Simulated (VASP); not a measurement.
# FeSi2 (P4/mmm) in VASP: a series of runs

Runs on FeSi2. Level: PBEsol. Tasks: vibrations by perturbation theory, elastic constants.

All numbers are computed with VASP 6.6.1; they aren't measurements. Logs are shortened: lines on timing, memory, paths and dates and some standing lists are left out, and cuts for length are marked.

### Step 1. The cell of the first run

Symmetry: P4/mmm, No. 123, tetragonal system. Conventional cell: a = 2.659 Å, b = 2.659 Å, c = 5.081 Å, α = 90.00°, β = 90.00°, γ = 90.00°. Fe (site symmetry 4/mmm) has 8 Si at 2.33 Å and 4 Fe at 2.66 Å within 3.1 Å. Si (site symmetry 4mm) has 6 Si at 2.31 to 2.77 Å and 4 Fe at 2.33 Å within 3.1 Å.

### Step 2. Vibrations by perturbation theory, PBEsol (11.97 Å³/atom)

INCAR reads:

```
SYSTEM = FeSi2
PREC = Accurate
ENCUT = 520
EDIFF = 1E-8
ISMEAR = -1
SIGMA = 0.15
LREAL = .False.
LASPH = .True.
NELM = 80
ALGO = Normal
ISIF = 2
LWAVE = .False.
LCHARG = .False.
GGA = PS
IBRION = 8
NSW = 1
```

KPOINTS reads:

```
Automatic mesh
0
Gamma
  16 16 8
  0 0 0
```

POSCAR reads:

```
FeSi2
1.0
    2.6587285340      0.0000000000      0.0000000000
    0.0000000000      2.6587285340      0.0000000000
    0.0000000000      0.0000000000      5.0806992093
Fe Si
1 2
Direct
    0.0000000000      0.0000000000      0.0000000000
    0.5000000000      0.5000000000      0.2722782088
    0.5000000000      0.5000000000      0.7277217912
```

Potentials or basis: VASP PAW PBE potentials, release 64 (Fe, Si).

Launch:

```console
cat potpaw_PBE.64/Fe/POTCAR potpaw_PBE.64/Si/POTCAR > POTCAR
mpirun -np 1 vasp_std > vasp.out
```

OUTCAR:

```text
SYSTEM = FeSi2
   PREC = Accurate
   ENCUT = 520
   EDIFF = 1E-8
   ISMEAR = -1
   LREAL = .False.
   LASPH = .True.
   NELM = 80
   ISIF = 2
   GGA = PS
   IBRION = 8
   NSW = 1

 ion  position               nearest neighbor table
   1  0.000  0.000  0.000-   2 2.33   3 2.33   2 2.33   3 2.33   2 2.33   3 2.33   2 2.33   3 2.33

   2  0.500  0.500  0.272-   3 2.31   1 2.33   1 2.33   1 2.33   1 2.33   3 2.77
   3  0.500  0.500  0.728-   2 2.31   1 2.33   1 2.33   1 2.33   1 2.33   2 2.77

  LATTYP: Found a simple tetragonal cell.
 ALAT       =     2.6587285340
 C/A-ratio  =     1.9109507211

  Lattice vectors:

 A1 = (   2.6587285340,   0.0000000000,   0.0000000000)
 A2 = (   0.0000000000,   2.6587285340,   0.0000000000)
 A3 = (   0.0000000000,   0.0000000000,   5.0806992093)

Analysis of symmetry for initial positions (statically):
=====================================================================
 Subroutine PRICEL returns:
 Original cell was already a primitive cell.

 Routine SETGRP: Setting up the symmetry group for a
 simple tetragonal supercell.

 Subroutine GETGRP returns: Found 16 space group operations
 (whereof 16 operations were pure point group operations)
 out of a pool of 16 trial point group operations.

The static configuration has the point symmetry D_4h.

Analysis of symmetry for dynamics (positions and initial velocities):
=====================================================================
 Subroutine PRICEL returns:
 Original cell was already a primitive cell.

 Routine SETGRP: Setting up the symmetry group for a
 simple tetragonal supercell.

 Subroutine GETGRP returns: Found 16 space group operations
 (whereof 16 operations were pure point group operations)
 out of a pool of 16 trial point group operations.

The dynamic configuration has the point symmetry D_4h.

 Subroutine INISYM returns: Found 16 space group operations
 (whereof 16 operations are pure point group operations),
 and found     1 'primitive' translations

----------------------------------------------------------------------------------------

                                     Primitive cell

  volume of cell :      35.9146

  direct lattice vectors                    reciprocal lattice vectors
     2.658728534  0.000000000  0.000000000     0.376119633  0.000000000  0.000000000
     0.000000000  2.658728534  0.000000000     0.000000000  0.376119633  0.000000000
     0.000000000  0.000000000  5.080699209     0.000000000  0.000000000  0.196823303

  length of vectors
     2.658728534  2.658728534  5.080699209     0.376119633  0.376119633  0.196823303

  position of ions in fractional coordinates (direct lattice)
     0.000000000  0.000000000  0.000000000
     0.500000000  0.500000000  0.272278209
     0.500000000  0.500000000  0.727721791

  ion indices of the primitive-cell ions
   primitive index   ion index
                 1           1
                 2           2
                 3           3

----------------------------------------------------------------------------------------

 KPOINTS: Automatic mesh

Automatic generation of k-mesh.
 Grid dimensions read from file:
 generate k-points for:   16   16    8

 Generating k-lattice:

  Cartesian coordinates                     Fractional coordinates (reciprocal lattice)
     0.023507477  0.000000000  0.000000000     0.062500000  0.000000000  0.000000000
     0.000000000  0.023507477  0.000000000     0.000000000  0.062500000  0.000000000
[... 102 lines left out ...]
  ext. energy  EPLUGINS =         0.00000000
  ---------------------------------------------------
  free energy    TOTEN  =       -21.98053898 eV

  energy without entropy =      -21.90201587  energy(sigma->0) =      -21.94127742

 E-fermi :  10.2261     XC(G=0): -12.2099

 val. band max:       10.2231799590   @ k =   0.4375   0.3750   0.0000
 cond. band min:      10.2375571945   @ k =   0.5000   0.4375   0.3750
 fundamental gap:      0.0143772355
 Fermi energy:        10.2260989627

 k-point     1 :       0.0000    0.0000    0.0000
  band No.  band energies     occupation
      1      -3.8912      2.00000
      2       0.9984      2.00000
      3       2.1234      2.00000
      4       6.5860      2.00000
      5       8.5604      1.99997
      6       8.7538      1.99989
      7       8.7538      1.99989
      8       9.6704      1.95197
      9      15.0135      0.00000
     10      15.0135      0.00000
     11      16.9263      0.00000
     12      17.4548      0.00000
[... 331 lines left out ...]
 k-point    24 :       0.5000    0.1250    0.0000
  band No.  band energies     occupation
      1       0.4779      2.00000
      2       2.4571      2.00000
      3       3.4487      2.00000
      4       5.6665      2.00000
      5       6.2504      2.00000
      6       7.2811      2.00000
      7       8.3165      1.99999
      8       9.4965      1.98467
      9      10.3894      0.50383
     10      11.8860      0.00003
     11      12.6854      0.00000
     12      15.7108      0.00000

 [... further k-points ...]
[... 5 lines left out ...]
  --------------------------------------------------------------------------------------
  -------------------------------------------------------------------------------------
  Total        1.0222407      1.0222407      1.0335256      0.0000000      0.0000000      0.0000000
  in kB       45.6028807     45.6028807     46.1063079      0.0000000      0.0000000      0.0000000
  external PRESSURE =      45.7706898 kB  Pullay stress =       0.0000000 kB

 VOLUME and BASIS-vectors are now :
 -----------------------------------------------------------------------------
  energy-cutoff  :      520.00
  volume of cell :       35.91
      direct lattice vectors                 reciprocal lattice vectors
     2.658728534  0.000000000  0.000000000     0.376119633  0.000000000  0.000000000
     0.000000000  2.658728534  0.000000000     0.000000000  0.376119633  0.000000000
     0.000000000  0.000000000  5.080699209     0.000000000  0.000000000  0.196823303

 POSITION                                       TOTAL-FORCE (eV/Angst)
 -----------------------------------------------------------------------------------
      0.00000      0.00000      0.00000         0.000000      0.000000      0.000000
      1.32936      1.32936      1.38336        -0.000000      0.000000      0.022752
      1.32936      1.32936      3.69734        -0.000000     -0.000000     -0.022752
 -----------------------------------------------------------------------------------
    total drift:                               -0.000000      0.000000     -0.000000

  FREE ENERGIE OF THE ION-ELECTRON SYSTEM (eV)
  ---------------------------------------------------
  free  energy   TOTEN  =       -21.9805389832 eV

  energy  without entropy=      -21.9020158653  energy(sigma->0) =      -21.94127742

[... ionic steps 2 to 3 ...]

--------------------------------------- Ionic step        4  -------------------------------------------

------------------------ aborting loop because EDIFF is reached ----------------------------------------
[... 11 lines left out ...]
[... ionic steps 8 to 8 ...]

--------------------------------------- Ionic step        9  -------------------------------------------

 Free energy of the ion-electron system (eV)
  ---------------------------------------------------
  ---------------------------------------------------
  free energy    TOTEN  =        -0.03172799 eV

  energy without entropy =       -0.03174573

------------------------ aborting loop because EDIFF is reached ----------------------------------------

 INTERNAL STRAIN TENSOR  FOR ION    2  DIRECTION 3   (eV/Angst):
 -----------------------------------------------------------------------------
    -8.23074  0.00000 -0.00000
     0.00000 -8.23074  0.00000
    -0.00000  0.00000  2.53273

 INTERNAL STRAIN TENSOR FOR ION    3 for displacements in x,y,z  (eV/Angst):
          X           Y           Z          XY          YZ          ZX
  --------------------------------------------------------------------------------
  x     0.00000     0.00000     0.00000     0.00000     0.00000     5.73453
  y     0.00000     0.00000     0.00000     0.00000     6.43405     0.00000
  z     8.23074     8.23074    -2.53273     0.00000     0.00000     0.00000

 SECOND DERIVATIVES (NOT SYMMETRIZED)
 ------------------------------------
               1X          1Y          1Z          2X          2Y          2Z          3X          3Y          3Z
  1X    -9.773704    0.000000    0.000000    4.886852    0.000000    0.000000    4.886852    0.000000    0.000000
  1Y     0.000000   -9.773704    0.000000    0.000000    4.886852    0.000000    0.000000    4.886852    0.000000
  1Z     0.000000    0.000000  -14.663805    0.000000    0.000000    7.331903    0.000000    0.000000    7.331903
  2X     4.887385    0.000000    0.000000   -5.310314    0.000000    0.000000    0.422929    0.000000    0.000000
  2Y     0.000000    4.887385    0.000000    0.000000   -5.310314    0.000000    0.000000    0.422929    0.000000
  2Z     0.000000    0.000000    7.337370    0.000000    0.000000  -20.503424    0.000000    0.000000   13.166053
  3X     4.887385    0.000000    0.000000    0.422929    0.000000    0.000000   -5.310314    0.000000    0.000000
  3Y     0.000000    4.887385    0.000000    0.000000    0.422929    0.000000    0.000000   -5.310314    0.000000
  3Z     0.000000    0.000000    7.337370    0.000000    0.000000   13.166053    0.000000    0.000000  -20.503424

 Eigenvectors and eigenvalues of the dynamical matrix
 ----------------------------------------------------

   1 f  =   17.117159 THz   107.550285 2PiTHz  570.966981 cm-1    70.790852 meV
             X         Y         Z           dx          dy          dz
      0.000000  0.000000  0.000000     0.000000   -0.000000   -0.000000
      1.329364  1.329364  1.383364     0.000000   -0.000000    0.707107
      1.329364  1.329364  3.697336    -0.000000    0.000000   -0.707107
[... 43 lines left out ...]
   9 f/i=    0.002109 THz     0.013250 2PiTHz    0.070340 cm-1     0.008721 meV
             X         Y         Z           dx          dy          dz
      0.000000  0.000000  0.000000     0.000000    0.000000   -0.706219
      1.329364  1.329364  1.383364     0.000000    0.000000   -0.500627
      1.329364  1.329364  3.697336     0.000000    0.000000   -0.500627

--------------------------------------------------------------------------------------------------------

 ELASTIC MODULI CONTR FROM IONIC RELAXATION (kBar)
 Direction    XX          YY          ZZ          XY          YZ          ZX
 --------------------------------------------------------------------------------
 XX        -179.5190   -179.5190     55.2409      0.0000     -0.0000     -0.0000
 YY        -179.5190   -179.5190     55.2409      0.0000     -0.0000     -0.0000
 ZZ          55.2409     55.2409    -16.9985      0.0000      0.0000      0.0000
 XY           0.0000      0.0000      0.0000      0.0000      0.0000      0.0000
 YZ          -0.0000     -0.0000      0.0000      0.0000   -644.2257      0.0000
 ZX          -0.0000     -0.0000      0.0000      0.0000      0.0000   -511.7569
 --------------------------------------------------------------------------------
```

It took 7.6 min on 1 thread of Intel Xeon Platinum 8488C (Sapphire Rapids), shared host; peak memory 0.81 GiB.

What came out:

* Highest phonon frequency at Γ: 571 cm⁻¹

Phonon frequencies in cm⁻¹ (negative: imaginary):
```csv
q point,frequencies
"(0.000, 0.000, 0.000)",0 0 0 236 236 308 308 377 571
```

Caveat: the cell stands under pressure or tension, which shifts response properties; the PAW data sets were made with another functional, which shifts forces and pressure a little; the run has no spin polarisation. Spin polarisation is off, so any magnetic state and its effect on volume and gap are missing.

(Continued in part 2 of 2.)
